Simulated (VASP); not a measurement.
# Y2Si2F (P4/mmm) in VASP: notebook

Y2Si2F is run at these levels: PBE; tasks: single point.

Program: VASP 6.6.1. These are calculated values, not measurements. Logs are shortened: lines on timing, memory, paths and dates and some standing lists are left out, and cuts for length are marked.

## 1. The cell of the first run

Symmetry: P4/mmm, No. 123, tetragonal system. The conventional cell has a = 4.166 Å, b = 4.166 Å, c = 5.651 Å, α = 90.00°, β = 90.00°, γ = 90.00°. Within 3.4 Å of Y (site symmetry 4mm) lie 4 Si at 2.55 Å and 2 Y at 2.71 to 2.94 Å and 4 F at 3.24 Å. Si (site symmetry mmm) has 4 Y at 2.55 Å and 4 Si at 2.95 Å and 4 F at 3.51 Å within 3.6 Å. Within 4.3 Å of F (site symmetry 4/mmm) lie 8 Y at 3.24 Å and 8 Si at 3.51 Å and 4 F at 4.17 Å.

The cell was generated, and may not be a known phase.

## 2. Single point, PBE

INCAR

```
ALGO = Normal
EDIFF = 1E-6
ENCUT = 520
GGA = PE
ISIF = 2
ISMEAR = 0
LASPH = T
LCHARG = T
LELF = T
LREAL = F
LVHAR = T
LWAVE = F
NBANDS = 26
NELM = 100
PREC = Accurate
SIGMA = 0.1
```

KPOINTS

```
k-points
0
Gamma
  4 4 4
```

POSCAR

```
Y2Si2F
1.0
    4.1656215300      0.0000000000      0.0000000000
    0.0000000000      4.1656215300      0.0000000000
    0.0000000000      0.0000000000      5.6505429600
Y Si F
2 2 1
Direct
    0.5000000000      0.5000000000      0.2399999900
    0.5000000000      0.5000000000      0.7600000100
    0.0000000000      0.5000000000      0.5000000000
    0.5000000000      0.0000000000      0.5000000000
    0.0000000000      0.0000000000      0.0000000000
```

Potentials or basis: VASP PAW PBE potentials, release 64 (Y_sv, Si, F).

On the command line:

```bash
$ cat potpaw_PBE.64/Y_sv/POTCAR potpaw_PBE.64/Si/POTCAR potpaw_PBE.64/F/POTCAR > POTCAR
$ mpirun -np 1 vasp_std > vasp.out
```

OUTCAR:

```text
EDIFF = 1E-6
   ENCUT = 520
   GGA = PE
   ISIF = 2
   ISMEAR = 0
   LASPH = T
   LREAL = F
   NELM = 100
   PREC = Accurate

 ion  position               nearest neighbor table
   1  0.500  0.500  0.240-   3 2.55   4 2.55   4 2.55   3 2.55   2 2.71   2 2.94
   2  0.500  0.500  0.760-   3 2.55   4 2.55   4 2.55   3 2.55   1 2.71   1 2.94
   3  0.000  0.500  0.500-   1 2.55   2 2.55   1 2.55   2 2.55   4 2.95   4 2.95   4 2.95   4 2.95

   4  0.500  0.000  0.500-   1 2.55   2 2.55   1 2.55   2 2.55   3 2.95   3 2.95   3 2.95   3 2.95

   5  0.000  0.000  0.000-

  LATTYP: Found a simple tetragonal cell.
 ALAT       =     4.1656215300
 C/A-ratio  =     1.3564705577

  Lattice vectors:

 A1 = (   4.1656215300,   0.0000000000,   0.0000000000)
 A2 = (   0.0000000000,   4.1656215300,   0.0000000000)
 A3 = (   0.0000000000,   0.0000000000,   5.6505429600)

Analysis of symmetry for initial positions (statically):
=====================================================================
 Subroutine PRICEL returns:
 Original cell was already a primitive cell.

 Routine SETGRP: Setting up the symmetry group for a
 simple tetragonal supercell.

 Subroutine GETGRP returns: Found 16 space group operations
 (whereof 16 operations were pure point group operations)
 out of a pool of 16 trial point group operations.

The static configuration has the point symmetry D_4h.

Analysis of symmetry for dynamics (positions and initial velocities):
=====================================================================
 Subroutine PRICEL returns:
 Original cell was already a primitive cell.

 Routine SETGRP: Setting up the symmetry group for a
 simple tetragonal supercell.

 Subroutine GETGRP returns: Found 16 space group operations
 (whereof 16 operations were pure point group operations)
 out of a pool of 16 trial point group operations.

The dynamic configuration has the point symmetry D_4h.

 Subroutine INISYM returns: Found 16 space group operations
 (whereof 16 operations are pure point group operations),
 and found     1 'primitive' translations

----------------------------------------------------------------------------------------

                                     Primitive cell

  volume of cell :      98.0505

  direct lattice vectors                    reciprocal lattice vectors
     4.165621530  0.000000000  0.000000000     0.240060215  0.000000000  0.000000000
     0.000000000  4.165621530  0.000000000     0.000000000  0.240060215  0.000000000
     0.000000000  0.000000000  5.650542960     0.000000000  0.000000000  0.176974143

  length of vectors
     4.165621530  4.165621530  5.650542960     0.240060215  0.240060215  0.176974143

  position of ions in fractional coordinates (direct lattice)
     0.500000000  0.500000000  0.239999990
     0.500000000  0.500000000  0.760000010
     0.000000000  0.500000000  0.500000000
     0.500000000  0.000000000  0.500000000
     0.000000000  0.000000000  0.000000000

  ion indices of the primitive-cell ions
   primitive index   ion index
                 1           1
                 2           2
                 3           3
                 4           4
                 5           5

----------------------------------------------------------------------------------------

 KPOINTS: k-points

Automatic generation of k-mesh.
 Grid dimensions read from file:
 generate k-points for:    4    4    4

 Generating k-lattice:

  Cartesian coordinates                     Fractional coordinates (reciprocal lattice)
     0.060015054  0.000000000  0.000000000     0.250000000  0.000000000  0.000000000
     0.000000000  0.060015054  0.000000000     0.000000000  0.250000000  0.000000000
     0.000000000  0.000000000  0.044243536     0.000000000  0.000000000  0.250000000

  Length of vectors
     0.060015054  0.060015054  0.044243536

  Shift w.r.t. Gamma in fractional coordinates (k-lattice)
     0.000000000  0.000000000  0.000000000

 Subroutine IBZKPT returns following result:
 ===========================================

 Found     18 irreducible k-points:

 Following reciprocal coordinates:
            Coordinates               Weight
  0.000000  0.000000  0.000000      1.000000
  0.250000  0.000000  0.000000      4.000000
  0.500000  0.000000  0.000000      2.000000
  0.250000  0.250000  0.000000      4.000000
  0.500000  0.250000  0.000000      4.000000
  0.500000  0.500000  0.000000      1.000000
[... 10 lines left out ...]
  0.500000  0.250000  0.500000      4.000000
  0.500000  0.500000  0.500000      1.000000
   k-points           NKPTS =     18   k-points in BZ     NKDIM =     18   number of bands    NBANDS=     26
   number of dos      NEDOS =    301   number of ions     NIONS =      5
   total plane-waves  NPLWV =  43008
   dimension x,y,z NGX =    32 NGY =   32 NGZ =   42
   dimension x,y,z NGXF=    64 NGYF=   64 NGZF=   84
   ions per type =               2   2   1
   NGX,Y,Z   is equivalent  to a cutoff of  12.77, 12.77, 12.36 a.u.
   NGXF,Y,Z  is equivalent  to a cutoff of  25.54, 25.54, 24.71 a.u.
 SYSTEM =  unknown system
   PREC   = accura    normal or accurate (medium, high low for compatibility)
   ISTART =      0    job   : 0-new  1-cont  2-samecut
   ICHARG =      2    charge: 1-file 2-atom 10-const
   ISPIN  =      1    spin polarized calculation?
   LNONCOLLINEAR =      F non collinear calculations
   LSORBIT =      F    spin-orbit coupling
   LASPH  =      T    aspherical Exc in radial PAW
   ENCUT  =  520.0 eV  38.22 Ry    6.18 a.u.   7.75  7.75 10.51*2*pi/ulx,y,z
   NELM   =    100;   NELMIN=  2; NELMDL= -5     # of ELM steps
   EDIFF  = 0.1E-05   stopping-criterion for ELM
   LREAL  =      F    real-space projection
   EDIFFG = 0.1E-04   stopping-criterion for IOM
   NSW    =      0    number of steps for IOM
   IBRION =     -1    ionic relax: 0-MD 1-quasi-New 2-CG
   NFREE  =      0    steps in history (QN), initial steepest desc. (CG)
   ISIF   =      2    stress and relaxation
   ISYM   =      2    0-nonsym 1-usesym 2-fastsym
   POTIM  = 0.5000    time-step for ionic-motion
   TEBEG  =    0.0;   TEEND  =   0.0 temperature during run
   PSTRESS=    0.0 pullay stress
   NELECT =      37.0000    total number of electrons
   NUPDOWN=      -1.0000    fix difference up-down
   EMIN   =  10.00;   EMAX   =-10.00  energy-range for DOS
   EFERMI =   0.00;   METHOD = LEGACY
   ISMEAR =     0;   SIGMA  =   0.10  broadening in eV -4-tet -1-fermi 0-gaus
   EFERMI_NEDOS =   21; number of points for ismear=-14 and -15
   IALGO  =     38    algorithm
   IMIX   =      4    mixing-type and parameters
     AMIX     =   0.40;   BMIX     =  1.00
     AMIX_MAG =   1.60;   BMIX_MAG =  1.00
  volume/ion in A,a.u.               =      19.61       132.34
  Fermi-wavevector in a.u.,A,eV,Ry     =   1.183020  2.235584 19.041852  1.399537
  Thomas-Fermi vector in A             =   2.319263
   LORBIT       =      0    0 simple, 1 ext, 2 COOP (PROOUT), +10 PAW based schemes
   GGA     = PE    functional components
   LHFCALC =     F    Hartree Fock is set to
   AEXX    =    0.0000 exact exchange contribution
   IVDW    =     0    specifies the selected vdW correction
   LEPSILON=     F    determine dielectric tensor
   LRPA    =     F    only Hartree local field effects (RPA)
 non-spin polarized calculation
 Gauss-broadening in eV      SIGMA  =   0.10
  energy-cutoff  :      520.00
  volume of cell :       98.05
 maximum number of plane-waves:      2662
 NGX is ok and might be reduce to    32

 number of electron      36.9999994 magnetization

 Free energy of the ion-electron system (eV)
  ---------------------------------------------------
  ext. energy  EPLUGINS =         0.00000000
  ---------------------------------------------------
  free energy    TOTEN  =       -25.34027439 eV

  energy without entropy =      -25.32450066  energy(sigma->0) =      -25.33238752

 E-fermi :   4.4992     XC(G=0):  -9.8972

 val. band max:        4.4759038892   @ k =   0.2500   0.0000   0.2500
 cond. band min:       4.5506925796   @ k =   0.5000   0.2500   0.2500
 fundamental gap:      0.0747886905
 Fermi energy:         4.4991505875

 k-point     1 :       0.0000    0.0000    0.0000
  band No.  band energies     occupation
      1     -37.6596      2.00000
      2     -37.2978      2.00000
      3     -19.1714      2.00000
      4     -17.7387      2.00000
      5     -17.7387      2.00000
      6     -17.6498      2.00000
[... 18 lines left out ...]
     25       8.6851      0.00000
     26       9.2867      0.00000

 k-point     2 :       0.2500    0.0000    0.0000
  band No.  band energies     occupation
      1     -37.6571      2.00000
      2     -37.2962      2.00000
      3     -19.1559      2.00000
      4     -17.9008      2.00000
      5     -17.7340      2.00000
      6     -17.5521      2.00000
[... 18 lines left out ...]
     25       8.8334      0.00000
     26       9.3289      0.00000

 k-point     3 :       0.5000    0.0000    0.0000
  band No.  band energies     occupation
      1     -37.6547      2.00000
      2     -37.2946      2.00000
      3     -19.1401      2.00000
      4     -18.0024      2.00000
      5     -17.7293      2.00000
      6     -17.5141      2.00000
[... 18 lines left out ...]
     25       8.3978      0.00000
     26       9.5433      0.00000

 k-point     4 :       0.2500    0.2500    0.0000
  band No.  band energies     occupation
      1     -37.6548      2.00000
      2     -37.2946      2.00000
      3     -19.1425      2.00000
      4     -17.8974      2.00000
      5     -17.8009      2.00000
      6     -17.5497      2.00000
[... 18 lines left out ...]
     25       8.8655      0.00000
     26       9.1822      0.00000
[... 322 lines left out ...]
      1     -37.5428      2.00000
      2     -37.4141      2.00000
      3     -18.2956      2.00000
      4     -17.7885      2.00000
      5     -17.7849      2.00000
      6     -17.6276      2.00000
[... 18 lines left out ...]
     25       9.0205      0.00000
     26       9.2007      0.00000

 k-point    17 :       0.5000    0.2500    0.5000
  band No.  band energies     occupation
      1     -37.5411      2.00000
      2     -37.4118      2.00000
      3     -18.2856      2.00000
      4     -17.8138      2.00000
      5     -17.7694      2.00000
      6     -17.6653      2.00000
[... 18 lines left out ...]
     25       7.9279      0.00000
     26       8.3039      0.00000

 k-point    18 :       0.5000    0.5000    0.5000
  band No.  band energies     occupation
      1     -37.5393      2.00000
      2     -37.4096      2.00000
      3     -18.2819      2.00000
      4     -17.7544      2.00000
      5     -17.6709      2.00000
      6     -17.6709      2.00000
[... 18 lines left out ...]
     25       8.2402      0.00000
     26       8.3096      0.00000

------------------------ aborting loop because EDIFF is reached ----------------------------------------

  FORCE on cell =-STRESS in cart. coord.  units (eV):
  Direction    XX          YY          ZZ          XY          YZ          ZX
  --------------------------------------------------------------------------------------
  -------------------------------------------------------------------------------------
  Total        5.4752481      5.4752481     24.3700585      0.0000000      0.0000000      0.0000000
  in kB       89.4673529     89.4673529    398.2147614      0.0000000      0.0000000      0.0000000
  external PRESSURE =     192.3831557 kB  Pullay stress =       0.0000000 kB

 VOLUME and BASIS-vectors are now :
 -----------------------------------------------------------------------------
  energy-cutoff  :      520.00
  volume of cell :       98.05
      direct lattice vectors                 reciprocal lattice vectors
     4.165621530  0.000000000  0.000000000     0.240060215  0.000000000  0.000000000
     0.000000000  4.165621530  0.000000000     0.000000000  0.240060215  0.000000000
     0.000000000  0.000000000  5.650542960     0.000000000  0.000000000  0.176974143

 POSITION                                       TOTAL-FORCE (eV/Angst)
 -----------------------------------------------------------------------------------
      2.08281      2.08281      1.35613         0.000000      0.000000     -3.090643
      2.08281      2.08281      4.29441        -0.000000      0.000000      3.090643
      0.00000      2.08281      2.82527         0.000000     -0.000000      0.000000
      2.08281      0.00000      2.82527         0.000000     -0.000000      0.000000
      0.00000      0.00000      0.00000         0.000000     -0.000000      0.000000
 -----------------------------------------------------------------------------------
    total drift:                                0.000000     -0.000000     -0.000000

  FREE ENERGIE OF THE ION-ELECTRON SYSTEM (eV)
  ---------------------------------------------------
  free  energy   TOTEN  =       -25.3402743911 eV

  energy  without entropy=      -25.3245006572  energy(sigma->0) =      -25.33238752
```

It took 41 s on 1 thread of AMD EPYC 7R13 (Zen 3), shared host; peak memory 0.2 GiB.

What came out:

```yaml
Free_energy: -25.3403 eV
Pressure: 19.2 GPa
Largest_force: 3.091 eV/Å
Band_gap_on_the_k_mesh: zero (an odd number of electrons rules out a gap without spin polarisation)
```

Forces in eV/Å, atoms in the order of the input:
```
Y    0.000  0.000 -3.091
Y    0.000  0.000  3.091
Si   0.000  0.000  0.000
Si   0.000  0.000  0.000
F    0.000  0.000  0.000
```

Levels at points of the mesh, in eV from the Fermi level:
```csv
k point,band 16,band 17,band 18,band 19,band 20,band 21
"(0.00, 0.00, 0.00)",-3.14,-1.55,-1.21,-1.11,1.27,1.88
"(0.50, 0.00, 0.00)",-1.87,-1.72,-0.79,0.08,0.20,1.30
"(0.50, 0.50, 0.00)",-3.82,0.32,0.32,1.38,1.38,1.46
"(0.00, 0.00, 0.50)",-2.75,-2.75,-1.67,1.17,2.02,2.02
"(0.50, 0.00, 0.50)",-1.46,-0.94,-0.68,-0.36,0.85,1.48
"(0.50, 0.50, 0.50)",-2.76,0.12,0.12,0.79,1.68,1.99
```

Caveat: the k points lie up to 0.38 Å⁻¹ apart, too coarse for converged energies and pressures of a metal; an odd number of electrons without spin polarisation forces a metal; a magnetic or distorted state may lie lower.

## 3. Single point, PBE

This run uses another cell than the first one, of 20.92 Å³/atom.

INCAR

```
SYSTEM = Y2Si2F
  PREC = Accurate
  ENCUT = 520
  EDIFF = 1E-7
  ISMEAR = 0
  SIGMA = 0.1
  LREAL = .FALSE.
  LASPH = .TRUE.
  NELM = 100
  ALGO = Normal
  ISIF = 2
  LWAVE = .FALSE.
  LCHARG = .FALSE.
  GGA = PE
  NBANDS = 26
```

KPOINTS

```
regular mesh
0
G
  4 4 4
  0 0 0
```

POSCAR

```
Y2Si2F
1.0
    3.6719547451      0.0000000000      0.0000000000
    0.0000000000      3.6719547451      0.0000000000
    0.0000000000      0.0000000000      7.7577572827
Y Si F
2 2 1
Direct
    0.5000000000      0.5000000000      0.2261879690
    0.5000000000      0.5000000000      0.7738120310
    0.0000000000      0.5000000000      0.5000000000
    0.5000000000      0.0000000000      0.5000000000
    0.0000000000      0.0000000000      0.0000000000
```

Potentials or basis: VASP PAW PBE potentials, release 64 (Y_sv, Si, F).

On the command line:

```bash
$ cat potpaw_PBE.64/Y_sv/POTCAR potpaw_PBE.64/Si/POTCAR potpaw_PBE.64/F/POTCAR > POTCAR
$ mpirun -np 1 vasp_std > vasp.out
```

Run time: 45 s. Hardware: 1 thread of AMD EPYC 7R13 (Zen 3), shared host; peak memory 0.21 GiB.

Results (log left out):

* Free energy: -30.1999 eV
* Pressure: -0.1 GPa
* Largest force: 0.004 eV/Å
* Band gap on the k mesh: zero (an odd number of electrons rules out a gap without spin polarisation)

Forces on the atoms (eV/Å):
```
Y    0.000  0.000 -0.004
Y    0.000  0.000  0.004
Si   0.000  0.000  0.000
Si   0.000  0.000  0.000
F    0.000  0.000  0.000
```

Stress tensor (GPa, compression positive):
```
-0.12  0.00  0.00
 0.00 -0.12  0.00
 0.00  0.00  0.02
```

Levels at points of the mesh, in eV from the Fermi level:
| k point | band 16 | band 17 | band 18 | band 19 | band 20 | band 21 | band 22 | band 23 |
| --- | --- | --- | --- | --- | --- | --- | --- | --- |
| (0.00, 0.00, 0.00) | -2.47 | -2.47 | -1.80 | -1.07 | -0.74 | 1.47 | 1.92 | 2.28 |
| (0.50, 0.00, 0.00) | -2.37 | -0.99 | -0.88 | 0.12 | 0.43 | 1.22 | 1.87 | 2.18 |
| (0.50, 0.50, 0.00) | -5.19 | -1.51 | -1.51 | -0.22 | 1.04 | 1.58 | 2.26 | 2.26 |
| (0.00, 0.00, 0.50) | -2.45 | -2.45 | -1.26 | -0.96 | -0.18 | 0.78 | 1.83 | 1.83 |
| (0.50, 0.00, 0.50) | -2.28 | -0.94 | -0.76 | 0.08 | 0.53 | 0.73 | 1.94 | 1.97 |
| (0.50, 0.50, 0.50) | -4.96 | -1.59 | -1.59 | -0.79 | 0.16 | 1.76 | 2.75 | 2.75 |

Caveat: the k points lie up to 0.43 Å⁻¹ apart, too coarse for converged energies and pressures of a metal; an odd number of electrons without spin polarisation forces a metal; a magnetic or distorted state may lie lower.

## 4. Single point, PBE

This run uses another cell than the first one, of 21.07 Å³/atom.

INCAR

```
SYSTEM = Y2Si2F
PREC = Accurate
ENCUT = 520
EDIFF = 1E-7
ISMEAR = 0
SIGMA = 0.1
LREAL = .False.
LASPH = .True.
NELM = 100
ALGO = Normal
ISIF = 2
LWAVE = .False.
LCHARG = .False.
GGA = PE
NBANDS = 26
```

KPOINTS

```
regular mesh
0
Gamma
  6 6 2
  0 0 0
```

POSCAR

```
Y2Si2F
1.0
    3.6585656058      0.0000000000      0.0000000000
    0.0000000000      3.6585656058      0.0000000000
    0.0000000000      0.0000000000      7.8688746676
Y Si F
2 2 1
Direct
    0.5000000000      0.5000000000      0.2297491804
    0.5000000000      0.5000000000      0.7702508196
    0.0000000000      0.5000000000      0.5000000000
    0.5000000000      0.0000000000      0.5000000000
    0.0000000000      0.0000000000      0.0000000000
```

On the command line:

```bash
$ cat potpaw_PBE.64/Y_sv/POTCAR potpaw_PBE.64/Si/POTCAR potpaw_PBE.64/F/POTCAR > POTCAR
$ mpirun -np 1 vasp_std > vasp.out
```

Run time: 46 s. Hardware: 1 thread of AMD EPYC 7R13 (Zen 3), shared host; peak memory 0.21 GiB.

It converged, with:

```
Free energy            : -30.0905 eV
Pressure               : -0.2 GPa
Largest force          : 0.013 eV/Å
Band gap on the k mesh : zero (an odd number of electrons rules out a gap without spin polarisation)
```

Forces in eV/Å, atoms in the order of the input:
```
Y    0.000  0.000 -0.013
Y    0.000  0.000  0.013
Si   0.000  0.000  0.000
Si   0.000  0.000  0.000
F    0.000  0.000  0.000
```

Stress tensor (GPa, compression positive):
```
-0.31  0.00  0.00
 0.00 -0.31  0.00
 0.00  0.00 -0.06
```

Levels at points of the mesh, in eV from the Fermi level:
```csv
k point,band 16,band 17,band 18,band 19,band 20,band 21
"(0.00, 0.00, 0.00)",-2.38,-2.38,-1.78,-0.98,-0.70,1.41
"(0.50, 0.00, 0.00)",-2.29,-0.90,-0.77,0.23,0.51,1.28
"(0.50, 0.50, 0.00)",-5.11,-1.43,-1.43,-0.20,1.06,1.63
"(0.00, 0.00, 0.50)",-2.36,-2.36,-1.15,-0.98,-0.17,0.78
"(0.50, 0.00, 0.50)",-2.20,-0.88,-0.68,0.20,0.62,0.81
"(0.50, 0.50, 0.50)",-4.90,-1.48,-1.48,-0.74,0.25,1.74
```

Caveat: the k points lie up to 0.40 Å⁻¹ apart, too coarse for converged energies and pressures of a metal; an odd number of electrons without spin polarisation forces a metal; a magnetic or distorted state may lie lower.

## 5. Overview

```tsv
cell	k mesh	gap on the mesh (eV)	pressure (GPa)	largest force (eV/Å)
a = 4.166, b = 4.166, c = 5.651 Å, 5 atoms, atomic positions A	4 × 4 × 4	none	19.2	3.09
a = 3.672, b = 3.672, c = 7.758 Å, 5 atoms, atomic positions B	4 × 4 × 4	none	-0.1	-
a = 3.659, b = 3.659, c = 7.869 Å, 5 atoms, atomic positions C	6 × 6 × 2	none	-0.2	0.01
```

Alike in all rows: task single point; level PBE; potentials or basis VASP PAW PBE potentials, release 64 (Y_sv, Si, F); no spin polarisation; cutoff (eV) 520; smearing gaussian 0.1 eV.

Caveats: all runs use coarse meshes; an odd number of electrons without spin polarisation forces a metal; a magnetic or distorted state may lie lower.

Absolute energies hang on the potentials; compare differences alone.

The gap in the log of VASP goes by the Fermi energy; the results here count the filled bands.